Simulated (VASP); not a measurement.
# AlAs (Imm2) in VASP: G0W0 quasiparticle levels with PBEsol

Aim: the G0W0 quasiparticle levels of AlAs with PBEsol.

Everything below comes from runs of VASP 6.6.1. Logs are shortened: lines on timing, memory, paths and dates and some standing lists are left out, and cuts for length are marked.

### 1 The cell of the first run

The structure is orthorhombic, space group Imm2 (No. 44). The conventional cell has a = 3.972 Å, b = 4.039 Å, c = 5.618 Å, α = 90.00°, β = 90.00°, γ = 90.00°. Within 3.2 Å of Al (site symmetry mm2) lie 4 As at 2.44 to 2.45 Å. Within 3.2 Å of As (site symmetry mm2) lie 4 Al at 2.44 to 2.45 Å.

### 2 G0W0 quasiparticle levels, PBEsol

Contents of POSCAR:

```
AlAs
1.0
    0.0235312778      2.8324573092      2.8089260313
    2.8324573092      0.0235312778      2.8089260313
    2.8559885870      2.8559885870      0.0000000000
Al As
1 1
Direct
    0.0013117057      0.0013117057     -0.0013117057
    0.2486882943      0.2486882943      0.2513117057
```

Contents of INCAR.step1:

```
SYSTEM = AlAs
PREC = Accurate
ENCUT = 500
EDIFF = 1E-8
ISMEAR = 0
SIGMA = 0.01
LREAL = .FALSE.
LASPH = .TRUE.
NELM = 60
ALGO = Normal
LWAVE = .TRUE.
LCHARG = .FALSE.
GGA = PS
```

Contents of INCAR.step2:

```
SYSTEM = AlAs
PREC = Accurate
ENCUT = 500
EDIFF = 1E-8
ISMEAR = 0
SIGMA = 0.01
LREAL = .FALSE.
LASPH = .TRUE.
NELM = 1
ALGO = Exact
LWAVE = .TRUE.
LCHARG = .FALSE.
GGA = PS
NBANDS = 106
LOPTICS = .TRUE.
ISTART = 1
```

Contents of INCAR.step3:

```
SYSTEM = AlAs
PREC = Accurate
ENCUT = 500
EDIFF = 1E-8
ISMEAR = 0
SIGMA = 0.01
LREAL = .FALSE.
LASPH = .TRUE.
ALGO = EVGW0
LWAVE = .FALSE.
LCHARG = .FALSE.
GGA = PS
NELMGW = 1
NBANDS = 106
ENCUTGW = 100.0
NOMEGA = 48
PRECFOCK = Fast
ISTART = 1
NBANDSGW = 12
```

Contents of KPOINTS:

```
regular mesh
0
G
  4 4 4
  0 0 0
```

Potentials or basis: VASP PAW PBE potentials, release 64 (Al_GW, As_GW).

Command:

```console
$ cat potpaw_PBE.64/Al_GW/POTCAR potpaw_PBE.64/As_GW/POTCAR > POTCAR
$ cp INCAR.step1 INCAR
$ mpirun -np 1 vasp_std > vasp.out
$ cp INCAR.step2 INCAR
$ mpirun -np 1 vasp_std > vasp.out
$ cp INCAR.step3 INCAR
$ mpirun -np 1 vasp_std > vasp.out
```

OUTCAR:

```text
SYSTEM = AlAs
   PREC = Accurate
   ENCUT = 500
   EDIFF = 1E-8
   ISMEAR = 0
   LREAL = .FALSE.
   LASPH = .TRUE.
   GGA = PS
   NELMGW = 1
   ENCUTGW = 100.0
   PRECFOCK = Fast
   ISTART = 1

 ion  position               nearest neighbor table
   1  0.001  0.001  0.999-   2 2.44   2 2.44   2 2.45   2 2.45
   2  0.249  0.249  0.251-   1 2.44   1 2.44   1 2.45   1 2.45

  LATTYP: Found a body centered orthorhombic cell.
 ALAT       =     3.9724212893
 B/A-ratio  =     1.0167546440
 C/A-ratio  =     1.4142135623

  Lattice vectors:

 A1 = (   2.8324573092,   0.0235312778,  -2.8089260313)
 A2 = (  -2.8324573092,  -0.0235312778,  -2.8089260313)
 A3 = (   0.0235312778,   2.8324573092,   2.8089260313)

Analysis of symmetry for initial positions (statically):
=====================================================================
 Subroutine PRICEL returns:
 Original cell was already a primitive cell.

 Routine SETGRP: Setting up the symmetry group for a
 body centered orthorhombic supercell.

 Subroutine GETGRP returns: Found  4 space group operations
 (whereof  4 operations were pure point group operations)
 out of a pool of  8 trial point group operations.

The static configuration has the point symmetry C_2v.

Analysis of symmetry for dynamics (positions and initial velocities):
=====================================================================
 Subroutine PRICEL returns:
 Original cell was already a primitive cell.

 Routine SETGRP: Setting up the symmetry group for a
 body centered orthorhombic supercell.

 Subroutine GETGRP returns: Found  4 space group operations
 (whereof  4 operations were pure point group operations)
 out of a pool of  8 trial point group operations.

The dynamic configuration has the point symmetry C_2v.

 Subroutine INISYM returns: Found  4 space group operations
 (whereof  4 operations are pure point group operations),
 and found     1 'primitive' translations

----------------------------------------------------------------------------------------

                                     Primitive cell

  volume of cell :      45.0679

  direct lattice vectors                    reciprocal lattice vectors
     0.023531278  2.832457309  2.808926031    -0.178003975  0.178003975  0.178003975
     2.832457309  0.023531278  2.808926031     0.178003975 -0.178003975  0.178003975
     2.855988587  2.855988587  0.000000000     0.175070728  0.175070728 -0.178003975

  length of vectors
     3.989164521  3.989164521  4.038977794     0.308311929  0.308311929  0.304934312

  position of ions in fractional coordinates (direct lattice)
     0.001311706  0.001311706  0.998688294
     0.248688294  0.248688294  0.251311706

  ion indices of the primitive-cell ions
   primitive index   ion index
                 1           1
                 2           2

----------------------------------------------------------------------------------------

 KPOINTS: regular mesh

Automatic generation of k-mesh.
 Grid dimensions read from file:
 generate k-points for:    4    4    4

 Generating k-lattice:

  Cartesian coordinates                     Fractional coordinates (reciprocal lattice)
    -0.044500994  0.044500994  0.044500994     0.250000000 -0.000000000  0.000000000
     0.044500994 -0.044500994  0.044500994    -0.000000000  0.250000000  0.000000000
     0.043767682  0.043767682 -0.044500994     0.000000000  0.000000000  0.250000000

  Length of vectors
     0.077077982  0.077077982  0.076233578

  Shift w.r.t. Gamma in fractional coordinates (k-lattice)
     0.000000000  0.000000000  0.000000000

 Subroutine IBZKPT returns following result:
 ===========================================

 Found     18 irreducible k-points:

 Following reciprocal coordinates:
            Coordinates               Weight
  0.000000  0.000000  0.000000      1.000000
  0.250000  0.000000  0.000000      4.000000
  0.500000  0.000000  0.000000      2.000000
  0.250000  0.250000  0.000000      2.000000
  0.500000  0.250000  0.000000      4.000000
 -0.250000  0.250000  0.000000      2.000000
[... 10 lines left out ...]
  0.250000  0.250000  0.500000      2.000000
 -0.250000  0.250000  0.500000      2.000000
   k-points           NKPTS =     18   k-points in BZ     NKDIM =     64   number of bands    NBANDS=    106
   number of dos      NEDOS =    301   number of ions     NIONS =      2
   total plane-waves  NPLWV =  27000
   dimension x,y,z NGX =    30 NGY =   30 NGZ =   30
   dimension x,y,z NGXF=    60 NGYF=   60 NGZF=   60
   ions per type =               1   1
   NGX,Y,Z   is equivalent  to a cutoff of  12.50, 12.50, 12.35 a.u.
   NGXF,Y,Z  is equivalent  to a cutoff of  25.00, 25.00, 24.70 a.u.
 SYSTEM =  AlAs
   PREC   = accura    normal or accurate (medium, high low for compatibility)
   ISTART =      1    job   : 0-new  1-cont  2-samecut
   ICHARG =      0    charge: 1-file 2-atom 10-const
   ISPIN  =      1    spin polarized calculation?
   LNONCOLLINEAR =      F non collinear calculations
   LSORBIT =      F    spin-orbit coupling
   LASPH  =      T    aspherical Exc in radial PAW
   ENCUT  =  500.0 eV  36.75 Ry    6.06 a.u.   7.27  7.27  7.36*2*pi/ulx,y,z
   NELM   =     60;   NELMIN=  2; NELMDL=  0     # of ELM steps
   EDIFF  = 0.1E-07   stopping-criterion for ELM
   LREAL  =      F    real-space projection
   EDIFFG = 0.1E-06   stopping-criterion for IOM
   NSW    =      0    number of steps for IOM
   IBRION =     -1    ionic relax: 0-MD 1-quasi-New 2-CG
   NFREE  =      0    steps in history (QN), initial steepest desc. (CG)
   ISIF   =      0    stress and relaxation
   ISYM   =      3    0-nonsym 1-usesym 2-fastsym
   POTIM  = 0.5000    time-step for ionic-motion
   TEBEG  =    0.0;   TEEND  =   0.0 temperature during run
   PSTRESS=    0.0 pullay stress
   NELECT =       8.0000    total number of electrons
   NUPDOWN=      -1.0000    fix difference up-down
   EMIN   =  10.00;   EMAX   =-10.00  energy-range for DOS
   EFERMI =   0.00;   METHOD = LEGACY
   ISMEAR =     0;   SIGMA  =   0.01  broadening in eV -4-tet -1-fermi 0-gaus
   EFERMI_NEDOS =   21; number of points for ismear=-14 and -15
   IALGO  =     38    algorithm
   IMIX   =      4    mixing-type and parameters
     AMIX     =   0.40;   BMIX     =  1.00
     AMIX_MAG =   1.60;   BMIX_MAG =  1.00
  volume/ion in A,a.u.               =      22.53       152.07
  Fermi-wavevector in a.u.,A,eV,Ry     =   0.920059  1.738660 11.517455  0.846509
  Thomas-Fermi vector in A             =   2.045323
   LORBIT       =      0    0 simple, 1 ext, 2 COOP (PROOUT), +10 PAW based schemes
   GGA     = PS    functional components
   LHFCALC =     T    Hartree Fock is set to
   PRECFOCK=fast      Normal, Fast or Accurate (Low or Medium for compatibility)
   ENCUT4O =  -1.0   cutoff for four orbital integrals eV
   NKREDX  =     1    reduce k-point grid by
   NKREDY  =     1    reduce k-point grid by
   NKREDZ  =     1    reduce k-point grid by
   AEXX    =    1.0000 exact exchange contribution
   HFSCREEN=    0.0000 screening length (either q_TF or 0.3 A-1)
   HFSCREENC=   0.0000 screening length for correlation (either q_TF or 0.3 A-1)
   ENCUTFOCK=  -1.0 apply spherical cutoff to Coloumb kernel
   IVDW    =     0    specifies the selected vdW correction
   LEPSILON=     F    determine dielectric tensor
   LRPA    =     F    only Hartree local field effects (RPA)
   LRPAFORCE           =     F    calculate RPA forces
   ENCUTGW             = 100.0    cutoff for response function in eV
   ENCUTGWSOFT         =  80.0    soft cutoff for Coulomb kernel in GW response function in eV
   ENCUTLF             =  -1.0    cutoff for local field effects
   NELMGW              =     1    number of iterations in solving QP/BSE equation
   NELMHF              =     1    number of iterations in the inner HF iteration
   NKREDLFX            =     1    NKREDLFY  =   1   NKREDLFZ  =   1
 non-spin polarized calculation
 Gauss-broadening in eV      SIGMA  =   0.01
  energy-cutoff  :      500.00
  volume of cell :       45.07
 maximum number of plane-waves:      1162
 NGX is ok and might be reduce to    30
  NGX = 18; NGY = 18; NGZ = 18
   NGX = 15   NGY = 15   NGZ = 15
 maximum number of plane-waves:       113
 NGX is ok and might be reduce to    14

 QP shifts <psi_nk| G(iteration)W_0 |psi_nk>: iteration 1
 for sc-GW calculations column KS-energies equals QP-energies in previous step
 and V_xc(KS)=  KS-energies - (<T + V_ion + V_H > + <T+V_H+V_ion>^1  + <V_x>^1)

 k-point   1 :       0.0000    0.0000    0.0000
  band No.  KS-energies  QP-energies   sigma(KS)   V_xc(KS)     V^pw_x(r,r')   Z            occupation Imag(sigma)

      1      -8.4983      -8.9166     -11.6128     -10.9716     -17.8881       0.6525       2.0000       1.1411
      2       3.3464       2.9023     -11.9016     -11.3237     -13.2675       0.7686       2.0000       0.0788
      3       3.4550       3.0138     -11.9169     -11.3425     -13.2774       0.7681       2.0000       0.0802
      4       3.4894       3.0467     -11.9481     -11.3738     -13.3110       0.7708       2.0000       0.0808
      5       5.4231       5.9957      -9.3170     -10.0603      -5.4991       0.7704       0.0000      -0.0729
      6       7.5836       7.8510      -8.8785      -9.2331      -4.5776       0.7544       0.0000      -0.0972
      7       7.6740       7.9445      -8.8890      -9.2479      -4.5626       0.7537       0.0000      -0.0991
      8       7.7713       8.0415      -8.9000      -9.2585      -4.5495       0.7537       0.0000      -0.1006
      9      12.1486      12.3043      -7.6065      -7.8117      -2.2772       0.7590       0.0000      -0.2942
     10      12.3361      12.5712      -8.8627      -9.1780      -3.6887       0.7456       0.0000      -0.2295
     11      12.4842      12.7173      -8.8702      -9.1831      -3.6648       0.7449       0.0000      -0.2390
     12      14.6506      14.7101      -7.7735      -7.8532      -2.0324       0.7467       0.0000      -0.5162

 k-point   2 :       0.2500    0.0000    0.0000
  band No.  KS-energies  QP-energies   sigma(KS)   V_xc(KS)     V^pw_x(r,r')   Z            occupation Imag(sigma)

      1      -7.9020      -8.3019     -11.7522     -11.1596     -17.8121       0.6748       2.0000       1.0771
      2       0.0364      -0.4619     -11.0420     -10.3601     -13.3384       0.7308       2.0000       0.1359
      3       2.8485       2.3774     -11.7286     -11.1131     -13.1888       0.7654       2.0000       0.0810
      4       2.9685       2.4985     -11.7551     -11.1416     -13.2100       0.7662       2.0000       0.0826
      5       5.9219       6.3074      -8.9540      -9.4564      -5.0422       0.7673       0.0000      -0.0776
      6       8.2103       8.4823      -8.8742      -9.2353      -4.4118       0.7534       0.0000      -0.1124
      7       8.3284       8.6022      -8.8795      -9.2440      -4.3770       0.7513       0.0000      -0.1171
      8       9.8696      10.2511      -9.4234      -9.9359      -4.6960       0.7442       0.0000      -0.1620
      9      11.5718      11.7661      -8.5479      -8.8060      -3.4660       0.7525       0.0000      -0.2277
     10      11.7318      11.9254      -8.5619      -8.8194      -3.4584       0.7519       0.0000      -0.2341
     11      12.6219      12.7006      -7.4294      -7.5338      -2.0561       0.7531       0.0000      -0.3332
     12      15.8143      16.0259      -8.2769      -8.5631      -2.3609       0.7395       0.0000      -0.5591
[... 228 lines left out ...]
      1      -7.1608      -7.5106     -11.9982     -11.4915     -17.7967       0.6904       2.0000       0.9642
      2      -1.1673      -1.6957     -10.9176     -10.1783     -13.7763       0.7147       2.0000       0.1949
      3       0.5037      -0.0484     -10.7776     -10.0274     -12.8446       0.7360       2.0000       0.1145
      4       2.5508       2.0578     -11.6420     -10.9923     -13.2004       0.7587       2.0000       0.0861
      5       6.7978       7.0871      -8.6061      -8.9843      -4.4701       0.7648       0.0000      -0.0910
      6       9.2088       9.4992      -8.9674      -9.3541      -4.3594       0.7510       0.0000      -0.1404
      7       9.3392       9.6231      -8.9229      -9.3045      -4.0668       0.7439       0.0000      -0.1590
      8       9.7916      10.1459      -9.4075      -9.8818      -4.7343       0.7471       0.0000      -0.1493
      9      11.0924      11.2724      -8.5585      -8.7961      -3.6431       0.7579       0.0000      -0.1983
     10      13.3588      13.5960      -8.8582      -9.1839      -2.9937       0.7281       0.0000      -0.4251
     11      15.7577      16.0081      -8.5278      -8.8624      -2.6559       0.7483       0.0000      -0.5670
     12      17.0414      17.1668      -8.0392      -8.2057      -2.1551       0.7531       0.0000      -0.6483

 k-point  18 :      -0.2500    0.2500    0.5000
  band No.  KS-energies  QP-energies   sigma(KS)   V_xc(KS)     V^pw_x(r,r')   Z            occupation Imag(sigma)

      1      -6.4585      -6.7500     -12.3396     -11.9206     -17.8779       0.6958       2.0000       0.8473
      2      -1.7117      -2.2670     -10.8773     -10.0845     -14.0447       0.7004       2.0000       0.2352
      3       0.1724      -0.4039     -10.7423      -9.9569     -12.9632       0.7338       2.0000       0.1254
      4       0.5293      -0.0222     -10.6069      -9.8593     -12.5885       0.7376       2.0000       0.1083
      5       7.6999       7.8880      -8.8161      -9.0639      -4.6890       0.7591       0.0000      -0.1008
      6       9.1259       9.5291      -9.5706     -10.1099      -4.9468       0.7477       0.0000      -0.1365
      7       9.1413       9.4639      -8.6397      -9.0720      -3.7337       0.7459       0.0000      -0.1607
      8       9.4524       9.6199      -8.5601      -8.7817      -3.9783       0.7557       0.0000      -0.1300
      9      13.8799      14.1711      -9.3903      -9.7934      -3.3446       0.7226       0.0000      -0.5001
     10      15.5979      15.8910      -9.7489     -10.1458      -3.7333       0.7387       0.0000      -0.5626
     11      15.9167      16.2030      -9.1404      -9.5272      -3.0014       0.7403       0.0000      -0.6523
     12      17.3040      17.6245      -9.3803      -9.8173      -3.2349       0.7334       0.0000      -0.6886
```

It took 7 min on 1 thread of Intel Xeon 8259CL, shared host; peak memory 0.66 GiB.

What came out:

| Quantity | Value |
| --- | --- |
| Quasiparticle gap | 1.77 eV |
| Least direct quasiparticle gap | 2.95 eV |
| Band gap of the starting levels on the mesh | 1.17 eV |
| Least direct gap of the starting levels on the mesh | 1.93 eV |

Caveat: the k points lie up to 0.48 Å⁻¹ apart; bands, screening cutoff and mesh are small and nothing is extrapolated, so the quasiparticle values aren't converged.
